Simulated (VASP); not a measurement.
A run of VASP 6.6.1 is set up as follows.

INCAR

```
PREC = Accurate
ENCUT = 520
EDIFF = 1E-6
ISMEAR = -1
SIGMA = 0.08
LREAL = F
LASPH = T
NELM = 80
ALGO = Normal
ISIF = 2
LWAVE = F
LCHARG = F
NBANDS = 14
```

KPOINTS

```
Automatic mesh
0
Gamma
  10 10 10
```

File POSCAR:

```
Na
1.0
    0.0000000000      3.2310461815      3.2310461815
    3.2310461815      0.0000000000      3.2310461815
    3.2310461815      3.2310461815      0.0000000000
Na
2
Direct
   -0.1250000000     -0.1250000000     -0.1250000000
    0.1250000000      0.1250000000      0.1250000000
```

Potentials or basis: VASP PAW LDA potentials, release 64 (Na_pv).

Run with:

```console
$ cat potpaw_LDA.64/Na_pv/POTCAR > POTCAR
$ mpirun -np 1 vasp_std > vasp.out
```

(1) What does it give for the pressure?

(2) What does it give for the band gap on the k mesh?

## Answers

(1) 2.4 GPa.

(2) zero (bands 7 and 8 overlap by 1.32 eV).

The LDA single point behind this (2 atoms in its input) needed 23 s of wall time on one MPI rank of Intel Xeon Platinum 8275CL (Skylake/Cascade Lake). The host was shared with other jobs, which can slow a run.
